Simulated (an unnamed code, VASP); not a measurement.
**One calculation of MgSnO4, two programs**

Contents of INCAR:

```
SYSTEM = MgSnO4
PREC = Accurate
ENCUT = 600
EDIFF = 1E-7
ISMEAR = 0
SIGMA = 0.1
LREAL = .False.
LASPH = .True.
NELM = 60
ALGO = Fast
ISIF = 3
LWAVE = .False.
LCHARG = .False.
GGA = PE
IBRION = 2
NSW = 100
EDIFFG = -0.01
```

Contents of KPOINTS:

```
Automatic mesh
0
Gamma
  10 10 10
  0 0 0
```

POSCAR

```
MgSnO4
1.0
    3.9851596914      0.0000000000      0.0000000000
    0.0000000000      3.9851596914      0.0000000000
    0.0000000000      0.0000000000      4.2958742502
Mg Sn O
1 1 4
Direct
    0.5000000000      0.5000000000      0.5000000000
    0.0000000000      0.0000000000      0.5000000000
    0.0000000000      0.5000000000      0.2507013650
    0.5000000000      0.0000000000      0.7492986350
    0.0000000000      0.5000000000      0.7492986350
    0.5000000000      0.0000000000      0.2507013650
```

Input for the unnamed code:

```yaml
crystal:
  lattice:
    - [3.9851596914, 0.0, 0.0]
    - [0.0, 3.9851596914, 0.0]
    - [0.0, 0.0, 4.2958742502]
  atoms:
    - { symbol: Mg, position: [0.5, 0.5, 0.5] }
    - { symbol: Sn, position: [0.0, 0.0, 0.5] }
    - { symbol: O, position: [0.0, 0.5, 0.250701365] }
    - { symbol: O, position: [0.5, 0.0, 0.749298635] }
    - { symbol: O, position: [0.0, 0.5, 0.749298635] }
    - { symbol: O, position: [0.5, 0.0, 0.250701365] }
basis:
  ecutwfc: 420
kpoints:
  mp_grid: { grid: [10, 10, 10] }
hamiltonian:
  xc: pbe
scf:
  occupations: { method: gaussian, width: 0.1 }
output:
  forces: true
  stress: true
  eigenvalues: true
relax:
  adjacent_minimum: "off"
  f_tol: 0.01
  max_steps: 80
  cell: { stress_tol: 0.05 }
```

Alike in both runs: task relaxation of cell and atoms; functional PBE; k mesh 10 × 10 × 10; occupations gaussian, width 0.1 eV; no spin polarisation.

|  | VASP | unnamed code |
| --- | --- | --- |
| version | VASP 6.6.1 | unnamed code |
| potentials or method | VASP PAW PBE potentials, release 64 (Mg, Sn_d, O) | scalar-relativistic, plane waves, PAW |
| plane-wave cutoff (eV) | 600 | 420 |
| valence electrons in the cell | 40 | 48 |

VASP gave:

```
gap on the k mesh at the Fermi level, each at its own relaxed structure (eV)  : none
relaxed volume (Å³/atom)                                                      : 11.22
relaxed length of the cell vector where the two differ most in proportion (Å) : 4.243
```

Problem. Which values does the unnamed code return?

Solution. gap on the k mesh at the Fermi level, each at its own relaxed structure (eV): none; relaxed volume (Å³/atom): 11.25; relaxed length of the cell vector where the two differ most in proportion (Å): 4.253.

A gap of «none» marks a metal or a gap that the smearing closes. VASP's potentials hold 40 valence electrons a cell and the unnamed code's 48, so a difference there can come from the potentials and not from the codes.

Run times:

|  | unnamed code | VASP |
| --- | --- | --- |
| wall time | 5.4 min | not given |
| run on | 1 thread | 1 core |
| processor | Intel Xeon at 2.5 GHz (Skylake/Cascade Lake) | virtual AMD Turin |
| launch command | `dft run input.yaml --threads 1 --pin off --max-ram 2560MiB --backend cpu --events-out ev --progress --plain --runs-dir out` | `mpirun -np 1 vasp_std > vasp.out` |

Each run was timed once on a shared host, so it is rough. The unnamed code's time covers its whole relaxation, of 8 steps. The unnamed code was a development build. These times show the scale of the cost.
